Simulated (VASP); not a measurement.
# Rh (Fm-3m) in VASP: relaxation of cell and atoms with PBEsol

Aim: the relaxation of cell and atoms of Rh with PBEsol.

Program: VASP 6.6.1. These are calculated values, not measurements. Logs are shortened: lines on timing, memory, paths and dates and some standing lists are left out, and cuts for length are marked.

## (1) The cell of the first run

The structure is cubic, space group Fm-3m (No. 225). The conventional cell has a = 3.815 Å, b = 3.815 Å, c = 3.815 Å, α = 90.00°, β = 90.00°, γ = 90.00°. Within 3.6 Å of Rh (site symmetry m-3m) lie 12 Rh at 2.70 Å.

## (2) Relaxation of cell and atoms, PBEsol

The input, INCAR:

```
  PREC = Accurate
  ENCUT = 500
  EDIFF = 1E-7
  ISMEAR = -1
  SIGMA = 0.1
  LREAL = False
  LASPH = True
  NELM = 120
  ALGO = Normal
  ISIF = 3
  LWAVE = False
  LCHARG = False
  GGA = PS
  IBRION = 2
  NSW = 80
  EDIFFG = -0.01
  GGA_COMPAT = False
  NELMIN = 4
```

The input, KPOINTS:

```
Automatic mesh
0
Gamma
  15 15 15
```

The input, POSCAR:

```
Rh
1.0
    0.0000000000      1.9075740000      1.9075740000
    1.9075740000      0.0000000000      1.9075740000
    1.9075740000      1.9075740000      0.0000000000
Rh
1
Direct
    0.0000000000      0.0000000000      0.0000000000
```

Potentials or basis: VASP PAW PBE potentials, release 64 (Rh_pv).

On the command line:

```sh
$ cat potpaw_PBE.64/Rh_pv/POTCAR > POTCAR
$ mpirun -np 1 vasp_std > vasp.out
```

OUTCAR:

```text
PREC = Accurate
   ENCUT = 500
   EDIFF = 1E-7
   ISMEAR = -1
   LREAL = False
   LASPH = True
   NELM = 120
   ISIF = 3
   GGA = PS
   IBRION = 2
   NSW = 80
   EDIFFG = -0.01
   NELMIN = 4

 ion  position               nearest neighbor table
   1  0.000  0.000  0.000-

  LATTYP: Found a face centered cubic cell.
 ALAT       =     3.8151480000

  Lattice vectors:

 A1 = (   0.0000000000,   1.9075740000,   1.9075740000)
 A2 = (   1.9075740000,   0.0000000000,   1.9075740000)
 A3 = (   1.9075740000,   1.9075740000,   0.0000000000)

Analysis of symmetry for initial positions (statically):
=====================================================================
 Subroutine PRICEL returns:
 Original cell was already a primitive cell.

 Routine SETGRP: Setting up the symmetry group for a
 face centered cubic supercell.

 Subroutine GETGRP returns: Found 48 space group operations
 (whereof 48 operations were pure point group operations)
 out of a pool of 48 trial point group operations.

The static configuration has the point symmetry O_h .

Analysis of symmetry for dynamics (positions and initial velocities):
=====================================================================
 Subroutine PRICEL returns:
 Original cell was already a primitive cell.

 Routine SETGRP: Setting up the symmetry group for a
 face centered cubic supercell.

 Subroutine GETGRP returns: Found 48 space group operations
 (whereof 48 operations were pure point group operations)
 out of a pool of 48 trial point group operations.

The dynamic configuration has the point symmetry O_h .

 Subroutine INISYM returns: Found 48 space group operations
 (whereof 48 operations are pure point group operations),
 and found     1 'primitive' translations

----------------------------------------------------------------------------------------

                                     Primitive cell

  volume of cell :      13.8827

  direct lattice vectors                    reciprocal lattice vectors
     0.000000000  1.907574000  1.907574000    -0.262113029  0.262113029  0.262113029
     1.907574000  0.000000000  1.907574000     0.262113029 -0.262113029  0.262113029
     1.907574000  1.907574000  0.000000000     0.262113029  0.262113029 -0.262113029

  length of vectors
     2.697717022  2.697717022  2.697717022     0.453993084  0.453993084  0.453993084

  position of ions in fractional coordinates (direct lattice)
     0.000000000  0.000000000  0.000000000

  ion indices of the primitive-cell ions
   primitive index   ion index
                 1           1

----------------------------------------------------------------------------------------

 KPOINTS: Automatic mesh

Automatic generation of k-mesh.
 Grid dimensions read from file:
 generate k-points for:   15   15   15

 Generating k-lattice:

  Cartesian coordinates                     Fractional coordinates (reciprocal lattice)
    -0.017474202  0.017474202  0.017474202     0.066666667  0.000000000  0.000000000
     0.017474202 -0.017474202  0.017474202     0.000000000  0.066666667  0.000000000
     0.017474202  0.017474202 -0.017474202     0.000000000  0.000000000  0.066666667

  Length of vectors
     0.030266206  0.030266206  0.030266206

  Shift w.r.t. Gamma in fractional coordinates (k-lattice)
     0.000000000  0.000000000  0.000000000

 Subroutine IBZKPT returns following result:
 ===========================================

 Found    120 irreducible k-points:

 Following reciprocal coordinates:
            Coordinates               Weight
  0.000000  0.000000  0.000000      1.000000
  0.066667  0.000000  0.000000      8.000000
  0.133333  0.000000  0.000000      8.000000
  0.200000  0.000000  0.000000      8.000000
  0.266667  0.000000  0.000000      8.000000
  0.333333  0.000000  0.000000      8.000000
[... 16 lines left out ...]
  0.133333  0.133333  0.000000      6.000000
  0.200000  0.133333  0.000000     24.000000
 [... further k-points ...]
   k-points           NKPTS =    120   k-points in BZ     NKDIM =    120   number of bands    NBANDS=     11
   number of dos      NEDOS =    301   number of ions     NIONS =      1
   total plane-waves  NPLWV =   8000
   dimension x,y,z NGX =    20 NGY =   20 NGZ =   20
   dimension x,y,z NGXF=    40 NGYF=   40 NGZF=   40
   ions per type =               1
   NGX,Y,Z   is equivalent  to a cutoff of  12.32, 12.32, 12.32 a.u.
   NGXF,Y,Z  is equivalent  to a cutoff of  24.65, 24.65, 24.65 a.u.
 SYSTEM =  unknown system
   PREC   = accura    normal or accurate (medium, high low for compatibility)
   ISTART =      0    job   : 0-new  1-cont  2-samecut
   ICHARG =      2    charge: 1-file 2-atom 10-const
   ISPIN  =      1    spin polarized calculation?
   LNONCOLLINEAR =      F non collinear calculations
   LSORBIT =      F    spin-orbit coupling
   LASPH  =      T    aspherical Exc in radial PAW
   ENCUT  =  500.0 eV  36.75 Ry    6.06 a.u.   4.92  4.92  4.92*2*pi/ulx,y,z
   NELM   =    120;   NELMIN=  4; NELMDL= -5     # of ELM steps
   EDIFF  = 0.1E-06   stopping-criterion for ELM
   LREAL  =      F    real-space projection
   EDIFFG = -.1E-01   stopping-criterion for IOM
   NSW    =     80    number of steps for IOM
   IBRION =      2    ionic relax: 0-MD 1-quasi-New 2-CG
   NFREE  =      1    steps in history (QN), initial steepest desc. (CG)
   ISIF   =      3    stress and relaxation
   ISYM   =      2    0-nonsym 1-usesym 2-fastsym
   POTIM  = 0.5000    time-step for ionic-motion
   TEBEG  =    0.0;   TEEND  =   0.0 temperature during run
   PSTRESS=    0.0 pullay stress
   NELECT =      15.0000    total number of electrons
   NUPDOWN=      -1.0000    fix difference up-down
   EMIN   =  10.00;   EMAX   =-10.00  energy-range for DOS
   EFERMI =   0.00;   METHOD = LEGACY
   ISMEAR =    -1;   SIGMA  =   0.10  broadening in eV -4-tet -1-fermi 0-gaus
   EFERMI_NEDOS =   21; number of points for ismear=-14 and -15
   IALGO  =     38    algorithm
   IMIX   =      4    mixing-type and parameters
     AMIX     =   0.40;   BMIX     =  1.00
     AMIX_MAG =   1.60;   BMIX_MAG =  1.00
  volume/ion in A,a.u.               =      13.88        93.69
  Fermi-wavevector in a.u.,A,eV,Ry     =   1.679889  3.174529 38.395998  2.822026
  Thomas-Fermi vector in A             =   2.763721
   LORBIT       =      0    0 simple, 1 ext, 2 COOP (PROOUT), +10 PAW based schemes
   GGA     = PS    functional components
   LHFCALC =     F    Hartree Fock is set to
   AEXX    =    0.0000 exact exchange contribution
   IVDW    =     0    specifies the selected vdW correction
   LEPSILON=     F    determine dielectric tensor
   LRPA    =     F    only Hartree local field effects (RPA)
 conjugate gradient relaxation of ions
 non-spin polarized calculation
  energy-cutoff  :      500.00
  volume of cell :       13.88
 maximum number of plane-waves:       362
   NGX =  9   NGY =  9   NGZ =  9

--------------------------------------- Ionic step        1  -------------------------------------------

 number of electron      15.0000006 magnetization

 Free energy of the ion-electron system (eV)
  ---------------------------------------------------
  ext. energy  EPLUGINS =         0.00000000
  ---------------------------------------------------
  free energy    TOTEN  =        -8.15096141 eV

  energy without entropy =       -8.10672583  energy(sigma->0) =       -8.12884362

------------------------ aborting loop because EDIFF is reached ----------------------------------------

  FORCE on cell =-STRESS in cart. coord.  units (eV):
  Direction    XX          YY          ZZ          XY          YZ          ZX
  --------------------------------------------------------------------------------------
  -------------------------------------------------------------------------------------
  Total       -0.6338060     -0.6338060     -0.6338060     -0.0000000      0.0000000     -0.0000000
  in kB      -73.1463678    -73.1463678    -73.1463678     -0.0000000      0.0000000     -0.0000000
  external PRESSURE =     -73.1463678 kB  Pullay stress =       0.0000000 kB
[... 90 lines left out ...]
  energy  without entropy=       -8.1174440037  energy(sigma->0) =       -8.13849366

--------------------------------------- Ionic step        4  -------------------------------------------

 number of electron      15.0000007 magnetization

 Free energy of the ion-electron system (eV)
  ---------------------------------------------------
  ext. energy  EPLUGINS =         0.00000000
  ---------------------------------------------------
  free energy    TOTEN  =        -8.15954809 eV

  energy without entropy =       -8.11750422  energy(sigma->0) =       -8.13852616

 E-fermi :  12.0651     XC(G=0): -14.3291

 val. band max:       12.0569754643   @ k =  -0.3333   0.2667   0.0667
 cond. band min:      12.0671144136   @ k =  -0.4000   0.4667   0.0667
 fundamental gap:      0.0101389492
 Fermi energy:        12.0651122356

 k-point     1 :       0.0000    0.0000    0.0000
  band No.  band energies     occupation
      1     -34.2961      2.00000
      2     -34.2961      2.00000
      3     -34.2961      2.00000
      4       3.8900      2.00000
      5       8.8910      2.00000
      6       8.8910      2.00000
      7       8.8910      2.00000
      8      11.0600      1.99991
      9      11.0600      1.99991
     10      27.9920      0.00000
     11      32.3796      0.00000
[... 309 lines left out ...]
 k-point    24 :       0.2000    0.1333    0.0000
  band No.  band energies     occupation
      1     -34.5187      2.00000
      2     -34.3683      2.00000
      3     -34.3618      2.00000
      4       5.3598      2.00000
      5       8.0271      2.00000
      6       9.5526      2.00000
      7       9.6303      2.00000
      8      10.3471      2.00000
      9      11.4287      1.99656
     10      30.0339      0.00000
     11      30.5033      0.00000

 [... further k-points ...]

------------------------ aborting loop because EDIFF is reached ----------------------------------------

  FORCE on cell =-STRESS in cart. coord.  units (eV):
  Direction    XX          YY          ZZ          XY          YZ          ZX
  --------------------------------------------------------------------------------------
  -------------------------------------------------------------------------------------
  Total        0.0014161      0.0014161      0.0014161      0.0000000      0.0000000     -0.0000000
  in kB        0.1678606      0.1678606      0.1678606      0.0000000      0.0000000     -0.0000000
  external PRESSURE =       0.1678606 kB  Pullay stress =       0.0000000 kB
[... 16 lines left out ...]
  FREE ENERGIE OF THE ION-ELECTRON SYSTEM (eV)
  ---------------------------------------------------
  free  energy   TOTEN  =        -8.1595480937 eV

  energy  without entropy=       -8.1175042170  energy(sigma->0) =       -8.13852616

 reached required accuracy - stopping structural energy minimisation
```

Wall time 33 s (1 thread of Intel Xeon 8481C, shared host); peak memory 0.14 GiB.

What came out:

```
Free energy                           : -8.1595 eV
Relaxed volume                        : 13.52 Å³/atom
Relaxed cell                          : a = 2.674 Å, b = 2.674 Å, c = 2.674 Å, α = 60.00°, β = 60.00°, γ = 60.00°
Space group after relaxing (to 0.1 Å) : Fm-3m (No. 225)
Energy gained by relaxing             : 8.6 meV/atom
Ionic steps                           : 4
Pressure after relaxing               : 0.0 GPa
Band gap on the k mesh                : zero (an odd number of electrons rules out a gap without spin polarisation)
```

The path:
```
step  energy change (eV)  largest force (eV/Å)  pressure (GPa)  volume (Å³)
   1              0.0000                0.0000           -7.31        13.88
   2              0.0498                0.0000           23.04        12.65
   3             -0.0086                0.0000           -0.23        13.53
   4             -0.0086                0.0000            0.02        13.52
```

Final structure:
```
CELL_PARAMETERS angstrom
0.00000 1.89062 1.89062
1.89062 0.00000 1.89062
1.89062 1.89062 0.00000
ATOMIC_POSITIONS crystal
Rh 0.00000 0.00000 0.00000
```

Levels at points of the mesh, in eV from the Fermi level:
```
           k point  band 5  band 6  band 7  band 8  band 9  band 10
(0.00, 0.00, 0.00)   -3.17   -3.17   -3.17   -1.01   -1.01    15.93
```

Caveat: the PAW data sets were made with another functional, which shifts forces and pressure a little.
